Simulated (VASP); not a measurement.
# Cu2Sn (P-3m1) in VASP: relaxation of cell and atoms with PBE

Aim: the relaxation of cell and atoms of Cu2Sn with PBE.

Everything below comes from runs of VASP 6.6.1. Logs are shortened: lines on timing, memory, paths and dates and some standing lists are left out, and cuts for length are marked.

### Step 1. The cell of the first run

The structure is trigonal, space group P-3m1 (No. 164). The conventional cell has a = 3.758 Å, b = 3.758 Å, c = 9.598 Å, α = 90.00°, β = 90.00°, γ = 120.00°. Cu (site symmetry 3m) has 7 Cu at 2.46 to 2.53 Å within 3.2 Å. Within 3.2 Å of Cu (site symmetry 3m) lie 4 Cu at 2.46 to 2.47 Å and 3 Sn at 2.63 Å. Within 3.5 Å of Sn (site symmetry 3m) lie 6 Cu at 2.63 to 3.42 Å and 1 Sn at 3.00 Å.

### Step 2. Relaxation of cell and atoms, PBE

The input, INCAR:

```
SYSTEM = Cu2Sn
PREC = Accurate
ENCUT = 600
EDIFF = 1E-6
ISMEAR = 0
SIGMA = 0.1
LREAL = .FALSE.
LASPH = .TRUE.
NELM = 80
ALGO = Fast
ISIF = 3
LWAVE = .FALSE.
LCHARG = .FALSE.
GGA = PE
IBRION = 2
NSW = 100
EDIFFG = -0.01
```

The input, KPOINTS:

```
Automatic mesh
0
G
  12 12 4
  0 0 0
```

The input, POSCAR:

```
Cu2Sn
1.0
    3.7581573401      0.0000000000      0.0000000000
   -1.8790786701      3.2546597280      0.0000000000
    0.0000000000      0.0000000000      9.5984371128
Cu Sn
4 2
Direct
    0.3333333333      0.6666666667      0.4320719137
    0.6666666667      0.3333333333      0.3109811135
    0.3333333333      0.6666666667      0.6890188865
    0.6666666667      0.3333333333      0.5679280863
    0.0000000000      0.0000000000      0.8435049204
    0.0000000000      0.0000000000      0.1564950796
```

Potentials or basis: VASP PAW PBE potentials, release 64 (Cu, Sn_d).

Launch:

```sh
> cat potpaw_PBE.64/Cu/POTCAR potpaw_PBE.64/Sn_d/POTCAR > POTCAR
> mpirun -np 1 vasp_std > vasp.out
```

OUTCAR:

```text
SYSTEM = Cu2Sn
   PREC = Accurate
   ENCUT = 600
   EDIFF = 1E-6
   ISMEAR = 0
   LREAL = .FALSE.
   LASPH = .TRUE.
   NELM = 80
   ISIF = 3
   GGA = PE
   IBRION = 2
   NSW = 100
   EDIFFG = -0.01

 ion  position               nearest neighbor table
   1  0.333  0.667  0.432-   2 2.46   2 2.46   2 2.46   3 2.47   4 2.53   4 2.53   4 2.53
   2  0.667  0.333  0.311-   1 2.46   1 2.46   1 2.46   4 2.47   6 2.63   6 2.63   6 2.63
   3  0.333  0.667  0.689-   4 2.46   4 2.46   4 2.46   1 2.47   5 2.63   5 2.63   5 2.63
   4  0.667  0.333  0.568-   3 2.46   3 2.46   3 2.46   2 2.47   1 2.53   1 2.53   1 2.53
   5  0.000  0.000  0.844-   3 2.63   3 2.63   3 2.63   6 3.00
   6  0.000  0.000  0.156-   2 2.63   2 2.63   2 2.63   5 3.00

  LATTYP: Found a hexagonal cell.
 ALAT       =     3.7581573401
 C/A-ratio  =     2.5540274779

  Lattice vectors:

 A1 = (   3.7581573401,   0.0000000000,   0.0000000000)
 A2 = (  -1.8790786701,   3.2546597280,   0.0000000000)
 A3 = (   0.0000000000,   0.0000000000,   9.5984371128)

Analysis of symmetry for initial positions (statically):
=====================================================================
 Subroutine PRICEL returns:
 Original cell was already a primitive cell.

 Routine SETGRP: Setting up the symmetry group for a
 hexagonal supercell.

 Subroutine GETGRP returns: Found 12 space group operations
 (whereof 12 operations were pure point group operations)
 out of a pool of 24 trial point group operations.

The static configuration has the point symmetry D_3d.

Analysis of symmetry for dynamics (positions and initial velocities):
=====================================================================
 Subroutine PRICEL returns:
 Original cell was already a primitive cell.

 Routine SETGRP: Setting up the symmetry group for a
 hexagonal supercell.

 Subroutine GETGRP returns: Found 12 space group operations
 (whereof 12 operations were pure point group operations)
 out of a pool of 24 trial point group operations.

The dynamic configuration has the point symmetry D_3d.

 Subroutine INISYM returns: Found 12 space group operations
 (whereof 12 operations are pure point group operations),
 and found     1 'primitive' translations

----------------------------------------------------------------------------------------

                                     Primitive cell

  volume of cell :     117.4035

  direct lattice vectors                    reciprocal lattice vectors
     3.758157340  0.000000000  0.000000000     0.266087848  0.153625891  0.000000000
    -1.879078670  3.254659728  0.000000000     0.000000000  0.307251782  0.000000000
     0.000000000  0.000000000  9.598437113     0.000000000  0.000000000  0.104183628

  length of vectors
     3.758157340  3.758157340  9.598437113     0.307251782  0.307251782  0.104183628

  position of ions in fractional coordinates (direct lattice)
     0.333333333  0.666666667  0.432071914
     0.666666667  0.333333333  0.310981113
     0.333333333  0.666666667  0.689018887
     0.666666667  0.333333333  0.567928086
     0.000000000  0.000000000  0.843504920
     0.000000000  0.000000000  0.156495080

  ion indices of the primitive-cell ions
   primitive index   ion index
                 1           1
                 2           2
                 3           3
                 4           4
                 5           5
                 6           6

----------------------------------------------------------------------------------------

 KPOINTS: Automatic mesh

Automatic generation of k-mesh.
 Grid dimensions read from file:
 generate k-points for:   12   12    4

 Generating k-lattice:

  Cartesian coordinates                     Fractional coordinates (reciprocal lattice)
     0.022173987  0.012802158  0.000000000     0.083333333  0.000000000  0.000000000
     0.000000000  0.025604315  0.000000000     0.000000000  0.083333333  0.000000000
     0.000000000  0.000000000  0.026045907     0.000000000  0.000000000  0.250000000

  Length of vectors
     0.025604315  0.025604315  0.026045907

  Shift w.r.t. Gamma in fractional coordinates (k-lattice)
     0.000000000  0.000000000  0.000000000

 Subroutine IBZKPT returns following result:
 ===========================================

 Found     69 irreducible k-points:

 Following reciprocal coordinates:
            Coordinates               Weight
  0.000000  0.000000  0.000000      1.000000
  0.083333 -0.000000  0.000000      6.000000
  0.166667  0.000000  0.000000      6.000000
  0.250000  0.000000  0.000000      6.000000
  0.333333  0.000000  0.000000      6.000000
  0.416667  0.000000  0.000000      6.000000
[... 16 lines left out ...]
  0.166667  0.000000  0.250000      6.000000
  0.000000  0.166667  0.250000      6.000000
 [... further k-points ...]
   k-points           NKPTS =     69   k-points in BZ     NKDIM =     69   number of bands    NBANDS=     43
   number of dos      NEDOS =    301   number of ions     NIONS =      6
   total plane-waves  NPLWV =  72000
   dimension x,y,z NGX =    30 NGY =   30 NGZ =   80
   dimension x,y,z NGXF=    60 NGYF=   60 NGZF=  160
   ions per type =               4   2
   NGX,Y,Z   is equivalent  to a cutoff of  13.27, 13.27, 13.86 a.u.
   NGXF,Y,Z  is equivalent  to a cutoff of  26.54, 26.54, 27.71 a.u.
 SYSTEM =  Cu2Sn
   PREC   = accura    normal or accurate (medium, high low for compatibility)
   ISTART =      0    job   : 0-new  1-cont  2-samecut
   ICHARG =      2    charge: 1-file 2-atom 10-const
   ISPIN  =      1    spin polarized calculation?
   LNONCOLLINEAR =      F non collinear calculations
   LSORBIT =      F    spin-orbit coupling
   LASPH  =      T    aspherical Exc in radial PAW
   ENCUT  =  600.0 eV  44.10 Ry    6.64 a.u.   7.51  7.51 19.17*2*pi/ulx,y,z
   NELM   =     80;   NELMIN=  2; NELMDL= -5     # of ELM steps
   EDIFF  = 0.1E-05   stopping-criterion for ELM
   LREAL  =      F    real-space projection
   EDIFFG = -.1E-01   stopping-criterion for IOM
   NSW    =    100    number of steps for IOM
   IBRION =      2    ionic relax: 0-MD 1-quasi-New 2-CG
   NFREE  =      1    steps in history (QN), initial steepest desc. (CG)
   ISIF   =      3    stress and relaxation
   ISYM   =      2    0-nonsym 1-usesym 2-fastsym
   POTIM  = 0.5000    time-step for ionic-motion
   TEBEG  =    0.0;   TEEND  =   0.0 temperature during run
   PSTRESS=    0.0 pullay stress
   NELECT =      72.0000    total number of electrons
   NUPDOWN=      -1.0000    fix difference up-down
   EMIN   =  10.00;   EMAX   =-10.00  energy-range for DOS
   EFERMI =   0.00;   METHOD = LEGACY
   ISMEAR =     0;   SIGMA  =   0.10  broadening in eV -4-tet -1-fermi 0-gaus
   EFERMI_NEDOS =   21; number of points for ismear=-14 and -15
   IALGO  =     68    algorithm
   IMIX   =      4    mixing-type and parameters
     AMIX     =   0.40;   BMIX     =  1.00
     AMIX_MAG =   1.60;   BMIX_MAG =  1.00
  volume/ion in A,a.u.               =      19.57       132.05
  Fermi-wavevector in a.u.,A,eV,Ry     =   1.390887  2.628396 26.321392  1.934568
  Thomas-Fermi vector in A             =   2.514779
   LORBIT       =      0    0 simple, 1 ext, 2 COOP (PROOUT), +10 PAW based schemes
   GGA     = PE    functional components
   LHFCALC =     F    Hartree Fock is set to
   AEXX    =    0.0000 exact exchange contribution
   IVDW    =     0    specifies the selected vdW correction
   LEPSILON=     F    determine dielectric tensor
   LRPA    =     F    only Hartree local field effects (RPA)
 conjugate gradient relaxation of ions
 non-spin polarized calculation
 RMM-DIIS sequential band-by-band and
 Gauss-broadening in eV      SIGMA  =   0.10
  energy-cutoff  :      600.00
  volume of cell :      117.40
 maximum number of plane-waves:      3947
   NGX = 15   NGY = 15   NGZ = 39

--------------------------------------- Ionic step        1  -------------------------------------------

 number of electron      72.0000040 magnetization

 Free energy of the ion-electron system (eV)
  ---------------------------------------------------
  ext. energy  EPLUGINS =         0.00000000
  ---------------------------------------------------
  free energy    TOTEN  =       -21.06283382 eV

  energy without entropy =      -21.04981179  energy(sigma->0) =      -21.05632281

------------------------ aborting loop because EDIFF is reached ----------------------------------------

  FORCE on cell =-STRESS in cart. coord.  units (eV):
  Direction    XX          YY          ZZ          XY          YZ          ZX
  --------------------------------------------------------------------------------------
  -------------------------------------------------------------------------------------
  Total        0.3960620      0.3960620     -0.0855123     -0.0000000     -0.0000000     -0.0000000
  in kB        5.4049620      5.4049620     -1.1669652     -0.0000000     -0.0000000     -0.0000000
  external PRESSURE =       3.2143196 kB  Pullay stress =       0.0000000 kB
[... 101 lines left out ...]
  FREE ENERGIE OF THE ION-ELECTRON SYSTEM (eV)
  ---------------------------------------------------
  free  energy   TOTEN  =       -21.0671755393 eV

  energy  without entropy=      -21.0538341976  energy(sigma->0) =      -21.06050487

[... ionic steps 4 to 36 ...]

--------------------------------------- Ionic step       37  -------------------------------------------

 number of electron      71.9999999 magnetization

------------------------ aborting loop because EDIFF is reached ----------------------------------------

  FORCE on cell =-STRESS in cart. coord.  units (eV):
  Direction    XX          YY          ZZ          XY          YZ          ZX
  --------------------------------------------------------------------------------------
  -------------------------------------------------------------------------------------
  Total        0.0161395      0.0161395      0.0647024     -0.0000000      0.0000000     -0.0000000
  in kB        0.2184440      0.2184440      0.8757290     -0.0000000      0.0000000     -0.0000000
  external PRESSURE =       0.4375390 kB  Pullay stress =       0.0000000 kB
[... 65 lines left out ...]
  energy  without entropy=      -21.0673631460  energy(sigma->0) =      -21.07411044

--------------------------------------- Ionic step       39  -------------------------------------------

 number of electron      71.9999999 magnetization

 Free energy of the ion-electron system (eV)
  ---------------------------------------------------
  ext. energy  EPLUGINS =         0.00000000
  ---------------------------------------------------
  free energy    TOTEN  =       -21.08087349 eV

  energy without entropy =      -21.06738955  energy(sigma->0) =      -21.07413152

 E-fermi :   6.0376     XC(G=0): -10.5291

 val. band max:        6.0163629212   @ k =   0.3333   0.2500   0.2500
 cond. band min:       6.0460447750   @ k =   0.2500   0.2500   0.2500
 fundamental gap:      0.0296818538
 Fermi energy:         6.0375847199

 k-point     1 :       0.0000    0.0000    0.0000
  band No.  band energies     occupation
      1     -15.3928      2.00000
      2     -15.3382      2.00000
      3     -15.3382      2.00000
      4     -15.3334      2.00000
      5     -15.3334      2.00000
      6     -15.3044      2.00000
[... 1093 lines left out ...]
     42      11.7135      0.00000
     43      11.9264      0.00000

 [... further k-points ...]
[... 5 lines left out ...]
  --------------------------------------------------------------------------------------
  -------------------------------------------------------------------------------------
  Total        0.0162816      0.0162816      0.0413621     -0.0000000     -0.0000000     -0.0000000
  in kB        0.2203498      0.2203498      0.5597795     -0.0000000     -0.0000000     -0.0000000
  external PRESSURE =       0.3334930 kB  Pullay stress =       0.0000000 kB
[... 21 lines left out ...]
  FREE ENERGIE OF THE ION-ELECTRON SYSTEM (eV)
  ---------------------------------------------------
  free  energy   TOTEN  =       -21.0808734917 eV

  energy  without entropy=      -21.0673895475  energy(sigma->0) =      -21.07413152

 reached required accuracy - stopping structural energy minimisation
```

Wall time 86 min (1 thread of Intel Xeon 6975P-C (Granite Rapids), shared host); peak memory 0.54 GiB.

Results:

| Quantity | Value |
| --- | --- |
| Free energy | -21.0809 eV |
| Relaxed volume | 19.73 Å³/atom |
| Relaxed cell | a = 3.836 Å, b = 3.836 Å, c = 9.288 Å, α = 90.00°, β = 90.00°, γ = 120.00° |
| Space group after relaxing (to 0.1 Å) | P-3m1 (No. 164) |
| Energy gained by relaxing | 3.0 meV/atom |
| Ionic steps | 39 |
| Pressure after relaxing | 0.0 GPa |
| Band gap on the k mesh | zero (bands 36 and 37 overlap by 4.74 eV) |

Forces on the atoms (eV/Å):
```
Cu   0.000  0.000  0.000
Cu   0.000  0.000  0.001
Cu   0.000  0.000 -0.001
Cu   0.000  0.000  0.000
Sn   0.000  0.000  0.002
Sn   0.000  0.000 -0.002
```

Step by step:
| step | energy change (eV) | largest force (eV/Å) | pressure (GPa) | volume (Å³) |
| --- | --- | --- | --- | --- |
| 1 | 0.0000 | 0.1138 | 0.32 | 117.40 |
| 2 | -0.0032 | 0.0714 | -0.21 | 118.07 |
| 3 | -0.0043 | 0.0684 | -0.48 | 118.62 |
| 4 | -0.0072 | 0.0501 | -0.36 | 118.44 |
| 5 | -0.0125 | 0.0676 | 0.06 | 117.91 |
| 6 | -0.0132 | 0.0763 | 0.26 | 117.65 |
| 7 | -0.0150 | 0.0636 | 0.11 | 117.96 |
| 8 | -0.0159 | 0.0577 | -0.05 | 118.27 |
| 9 | -0.0154 | 0.0869 | -0.33 | 118.89 |
| 10 | -0.0161 | 0.0538 | -0.16 | 118.48 |
| 11 | -0.0172 | 0.0423 | -0.02 | 118.32 |
| 12 | -0.0175 | 0.0363 | -0.04 | 118.22 |
| 13 | -0.0175 | 0.0238 | 0.22 | 118.03 |
| 14 | -0.0176 | 0.0331 | 0.23 | 118.15 |
| 15 | -0.0177 | 0.0359 | -0.14 | 118.72 |
| 16 | -0.0178 | 0.0259 | 0.00 | 118.41 |
| 17 | -0.0178 | 0.0239 | -0.03 | 118.47 |
| 18 | -0.0178 | 0.0264 | 0.01 | 118.44 |
| 19 | -0.0178 | 0.0233 | -0.02 | 118.46 |
| 20 | -0.0178 | 0.0253 | 0.03 | 118.45 |
| 21 | -0.0179 | 0.0142 | -0.11 | 118.49 |
| 22 | -0.0180 | 0.0133 | -0.08 | 118.50 |
| 23 | -0.0180 | 0.0104 | 0.03 | 118.52 |
| 24 | -0.0180 | 0.0103 | -0.10 | 118.55 |
| 25 | -0.0180 | 0.0112 | 0.01 | 118.54 |
| 26 | -0.0180 | 0.0096 | -0.08 | 118.54 |
| 27 | -0.0180 | 0.0112 | -0.04 | 118.42 |
| 28 | -0.0180 | 0.0132 | 0.04 | 118.37 |
| 29 | -0.0180 | 0.0107 | 0.03 | 118.40 |
| 30 | -0.0180 | 0.0104 | 0.03 | 118.41 |
| 31 | -0.0180 | 0.0104 | 0.04 | 118.42 |
| 32 | -0.0180 | 0.0105 | -0.12 | 118.42 |
| 33 | -0.0179 | 0.0111 | 0.07 | 118.18 |
| 34 | -0.0180 | 0.0117 | 0.17 | 118.25 |
| 35 | -0.0180 | 0.0122 | 0.09 | 118.34 |
| 36 | -0.0180 | 0.0157 | 0.03 | 118.37 |
| 37 | -0.0180 | 0.0127 | 0.04 | 118.38 |
| 38 | -0.0180 | 0.0151 | 0.02 | 118.40 |
| 39 | -0.0180 | 0.0025 | 0.03 | 118.38 |

Final structure:
```cif
data_structure
_symmetry_space_group_name_H-M 'P 1'
_symmetry_Int_Tables_number 1
_cell_length_a 3.8364
_cell_length_b 3.8364
_cell_length_c 9.2880
_cell_angle_alpha 90.000
_cell_angle_beta 90.000
_cell_angle_gamma 120.000
_cell_volume 118.38
loop_
_atom_site_label
_atom_site_type_symbol
_atom_site_fract_x
_atom_site_fract_y
_atom_site_fract_z
_atom_site_occupancy
Cu1 Cu 0.33333 0.66667 0.42602 1
Cu2 Cu 0.66667 0.33333 0.30921 1
Cu3 Cu 0.33333 0.66667 0.69079 1
Cu4 Cu 0.66667 0.33333 0.57398 1
Sn1 Sn 0.00000 0.00000 0.83843 1
Sn2 Sn 0.00000 0.00000 0.16157 1
```

Caveat: spin-orbit coupling is left out, which moves the levels of the heavy elements.

The gap in the log of VASP goes by the Fermi energy; the results here count the filled bands.